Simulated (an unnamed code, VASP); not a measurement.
ZnCu3 in VASP and in the unnamed code

The input INCAR:

```
ALGO = Normal
DIPOL = 0.5 0.5 0.500
EDIFF = 1E-6
ENCUT = 520
GGA = PE
IDIPOL = 3
ISIF = 2
ISMEAR = -1
LASPH = T
LCHARG = F
LDIPOL = T
LREAL = F
LWAVE = F
NBANDS = 30
NELM = 80
PREC = Accurate
SIGMA = 0.1
```

File KPOINTS:

```
k-points
0
Gamma
  14 14 1
```

POSCAR

```
ZnCu3
1.0
    2.5665139637      0.0000000000      0.0000000000
    0.0000000000      2.5665139637      0.0000000000
    0.0000000000      0.0000000000     21.4444000000
Zn Cu
1 3
Direct
    0.2500000000      0.2500000000      0.3750743292
    0.7500000000      0.7500000000      0.4572841423
    0.2500000000      0.2500000000      0.5427157821
    0.7500000000      0.7500000000      0.6249257460
```

Input for the unnamed code:

```yaml
crystal:
  lattice:
    - [2.5665139637, 0.0, 0.0]
    - [0.0, 2.5665139637, 0.0]
    - [0.0, 0.0, 21.4444]
  atoms:
    - { symbol: Zn, position: [0.25, 0.25, 0.3750743292] }
    - { symbol: Cu, position: [0.75, 0.75, 0.4572841423] }
    - { symbol: Cu, position: [0.25, 0.25, 0.5427157821] }
    - { symbol: Cu, position: [0.75, 0.75, 0.624925746] }
kpoints:
  mp_grid: { grid: [14, 14, 1] }
scf:
  occupations: { method: fermi_dirac, width: 0.1 }
hamiltonian:
  xc: pbe
  pseudopotentials: { kind: all_electron, lapw: { basis_error: 0.001 } }
output:
  forces: true
  stress: true
  eigenvalues: true
efield:
  axis: 3
  amplitude: 0
  dipole_correction: true
```

Alike in both runs: task single point; functional PBE; k mesh 14 × 14 × 1; occupations fermi-dirac, width 0.1 eV; no spin polarisation.

```csv
,VASP,unnamed code
version,VASP 6.6.1,unnamed code
potentials or method,"VASP PAW PBE potentials, release 64 (Zn, Cu), cutoff 520 eV","all-electron LAPW, scalar-relativistic"
```

VASP gave:

* rms of the force components (eV/Å): 0.220

Task: Which values does the unnamed code return?

Result: rms of the force components (eV/Å): 0.210.

Atom by atom the forces differ by 0.014 eV/Å (rms over components). The unnamed code ran all-electron here, and VASP with PAW potentials.

Cost of the runs:

- unnamed code: 122 s of wall time on 1 thread of an Intel Xeon Platinum 8375C (Ice Lake), started by `dft run input.yaml --threads 1 --pin off --max-ram 3584MiB --backend cpu --events-out ev --progress --plain --runs-dir out`.

Each run was timed once on a shared host, so it is rough. A time includes anything else that the run computed. The unnamed code was a development build.
